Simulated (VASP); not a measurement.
# HfN (Fm-3m) in VASP: further runs, part 2 of 2

VASP 6.6.1. Earlier steps stand in the parts before.

**3. Single point, PBEsol**

This run uses another cell than the first one, of 10.45 Å³/atom.

Input file INCAR:

```
PREC = Accurate ; ENCUT = 600
EDIFF = 1E-6 ; ISMEAR = -1
SIGMA = 0.05 ; LREAL = F
LASPH = T ; NELM = 120
ALGO = Normal ; ISIF = 2
LWAVE = F ; LCHARG = F
GGA = PS ; NBANDS = 14
GGA_COMPAT = F
```

Input file KPOINTS:

```
regular mesh
0
Gamma
  10 10 10
```

Input file POSCAR:

```
HfN
1.0
    0.0000000000      2.1861185078      2.1861185078
    2.1861185078      0.0000000000      2.1861185078
    2.1861185078      2.1861185078      0.0000000000
Hf N
1 1
Direct
    0.0000000000      0.0000000000      0.0000000000
    0.5000000000      0.5000000000      0.5000000000
```

Potentials or basis: VASP PAW PBE potentials, release 64 (Hf_pv, N).

Started as:

```sh
> cat potpaw_PBE.64/Hf_pv/POTCAR potpaw_PBE.64/N/POTCAR > POTCAR
> mpirun -np 1 vasp_std > vasp.out
```

OUTCAR:

```text
PREC = Accurate
   ENCUT = 600
   EDIFF = 1E-6
   ISMEAR = -1
   LREAL = F
   LASPH = T
   NELM = 120
   ISIF = 2
   GGA = PS

 ion  position               nearest neighbor table
   1  0.000  0.000  0.000-   2 2.19   2 2.19   2 2.19   2 2.19   2 2.19   2 2.19
   2  0.500  0.500  0.500-   1 2.19   1 2.19   1 2.19   1 2.19   1 2.19   1 2.19

  LATTYP: Found a face centered cubic cell.
 ALAT       =     4.3722370156

  Lattice vectors:

 A1 = (   0.0000000000,   2.1861185078,   2.1861185078)
[... 593 lines left out ...]

------------------------ aborting loop because EDIFF is reached ----------------------------------------

  FORCE on cell =-STRESS in cart. coord.  units (eV):
  Direction    XX          YY          ZZ          XY          YZ          ZX
  --------------------------------------------------------------------------------------
  -------------------------------------------------------------------------------------
  Total        3.6025280      3.6025280      3.6025280      0.0000000      0.0000000     -0.0000000
  in kB      276.2274562    276.2274562    276.2274562      0.0000000      0.0000000     -0.0000000
  external PRESSURE =     276.2274562 kB  Pullay stress =       0.0000000 kB

 VOLUME and BASIS-vectors are now :
 -----------------------------------------------------------------------------
  energy-cutoff  :      600.00
  volume of cell :       20.90
      direct lattice vectors                 reciprocal lattice vectors
     0.000000000  2.186118508  2.186118508    -0.228715872  0.228715872  0.228715872
     2.186118508  0.000000000  2.186118508     0.228715872 -0.228715872  0.228715872
     2.186118508  2.186118508  0.000000000     0.228715872  0.228715872 -0.228715872

 POSITION                                       TOTAL-FORCE (eV/Angst)
 -----------------------------------------------------------------------------------
      0.00000      0.00000      0.00000         0.000000      0.000000     -0.000000
      2.18612      2.18612      2.18612         0.000000     -0.000000      0.000000
 -----------------------------------------------------------------------------------
    total drift:                                0.000000      0.000000      0.000000

  FREE ENERGIE OF THE ION-ELECTRON SYSTEM (eV)
  ---------------------------------------------------
  free  energy   TOTEN  =       -22.8494260521 eV

  energy  without entropy=      -22.8434711453  energy(sigma->0) =      -22.84644860
```

stdout:

```text
POSCAR found type information on POSCAR HfN
 POSCAR found :  2 types and       2 ions
 scaLAPACK will be used
 -----------------------------------------------------------------------------
|                                                                             |
|                                                                             |
|     You enforced a specific xc type in the INCAR file but a different       |
|     I HOPE YOU KNOW WHAT YOU ARE DOING!                                     |
|                                                                             |
 -----------------------------------------------------------------------------

 LDA part: xc-table for (Slater+PW92), standard interpolation
 POSCAR, INCAR and KPOINTS ok, starting setup
 FFT: planning ... GRIDC
 FFT: planning ... GRID_SOFT
 FFT: planning ... GRID
 WAVECAR not read
 entering main loop
```

Run time: 31 s. Hardware: 1 thread of Intel Xeon 8259CL, shared host; peak memory 0.17 GiB.

What came out:

| Property | Result |
| --- | --- |
| Free energy | -22.8494 eV |
| Pressure | 27.6 GPa |
| Band gap on the k mesh | zero (an odd number of electrons rules out a gap without spin polarisation) |

Levels at points of the mesh, in eV from the Fermi level:
| k point | band 5 | band 6 | band 7 | band 8 | band 9 | band 10 | band 11 | band 12 |
| --- | --- | --- | --- | --- | --- | --- | --- | --- |
| (0.00, 0.00, 0.00) | -3.13 | -3.13 | -3.13 | -0.47 | -0.47 | -0.47 | 2.16 | 2.16 |
| (0.50, 0.00, 0.00) | -9.52 | -6.73 | -6.73 | 3.73 | 4.20 | 4.20 | 4.92 | 10.09 |
| (0.50, 0.50, 0.00) | -5.35 | -4.34 | -3.72 | -3.72 | 4.62 | 6.32 | 6.32 | 6.83 |

Caveat: the cell stands under pressure; the PAW data sets were made with another functional, which shifts forces and pressure a little; spin-orbit coupling is left out, which moves the levels of the heavy elements; an odd number of electrons without spin polarisation forces a metal; a magnetic or distorted state may lie lower.

**4. Single point, PBEsol**

This run uses another cell than the first one, of 11.41 Å³/atom.

Input file INCAR:

```
PREC     = Accurate       # precision mode
ENCUT    = 600            # plane-wave cutoff, eV
EDIFF    = 1E-6           # SCF threshold, eV
ISMEAR   = -1             # smearing method
SIGMA    = 0.05           # smearing width, eV
LREAL    = False          # projectors in reciprocal space
LASPH    = True           # aspherical terms in the spheres
NELM     = 120            # most SCF steps
ALGO     = Normal         # electronic algorithm
ISIF     = 2              # what is computed and relaxed
LWAVE    = False          # write WAVECAR
LCHARG   = False          # write CHGCAR
GGA      = PS             # functional
NBANDS   = 14             # bands
GGA_COMPAT= False
```

KPOINTS is that of step 3.

Input file POSCAR:

```
HfN
1.0
    0.0000000000      2.2510062430      2.2510062430
    2.2510062430      0.0000000000      2.2510062430
    2.2510062430      2.2510062430      0.0000000000
Hf N
1 1
Direct
    0.0000000000      0.0000000000      0.0000000000
    0.5000000000      0.5000000000      0.5000000000
```

Started as:

```sh
> cat potpaw_PBE.64/Hf_pv/POTCAR potpaw_PBE.64/N/POTCAR > POTCAR
> mpirun -np 1 vasp_std > vasp.out
```

Run time: 29 s. Hardware: 1 thread of Intel Xeon 8259CL, shared host; peak memory 0.17 GiB.

Results (log left out):

```
Free energy            : -22.9902 eV
Pressure               : -2.3 GPa
Band gap on the k mesh : zero (an odd number of electrons rules out a gap without spin polarisation)
```

Levels at points of the mesh, in eV from the Fermi level:
| k point | band 4 | band 5 | band 6 | band 7 | band 8 | band 9 | band 10 | band 11 | band 12 | band 13 |
| --- | --- | --- | --- | --- | --- | --- | --- | --- | --- | --- |
| (0.00, 0.00, 0.00) | -17.54 | -3.03 | -3.03 | -3.03 | -0.41 | -0.41 | -0.41 | 1.88 | 1.94 | 1.94 |
| (0.50, 0.00, 0.00) | -14.70 | -9.00 | -6.26 | -6.26 | 3.31 | 3.74 | 3.74 | 4.43 | 8.97 | 8.97 |
| (0.50, 0.50, 0.00) | -16.42 | -5.42 | -3.92 | -3.70 | -3.70 | 4.12 | 5.60 | 5.60 | 5.71 | 8.05 |

Caveat: the PAW data sets were made with another functional, which shifts forces and pressure a little; spin-orbit coupling is left out, which moves the levels of the heavy elements; an odd number of electrons without spin polarisation forces a metal; a magnetic or distorted state may lie lower.

**5. Overview**

```tsv
cell	gap on the mesh (eV)	pressure (GPa)
a = 3.118 Å, angles 60.0°, 2 atoms	none	17.6
a = 3.092 Å, angles 60.0°, 2 atoms	none	27.6
a = 3.183 Å, angles 60.0°, 2 atoms	none	-2.3
```

Alike in all rows: task single point; level PBEsol; potentials or basis VASP PAW PBE potentials, release 64 (Hf_pv, N); no spin polarisation; k mesh 10 × 10 × 10; cutoff (eV) 600; smearing fermi-dirac 0.05 eV.

Caveats: the PAW data sets were made with another functional, which shifts forces and pressure a little; spin-orbit coupling is left out, which moves the levels of the heavy elements; an odd number of electrons without spin polarisation forces a metal; a magnetic or distorted state may lie lower; the cell stands under pressure (at least some runs).

Absolute energies hang on the potentials; compare differences alone.
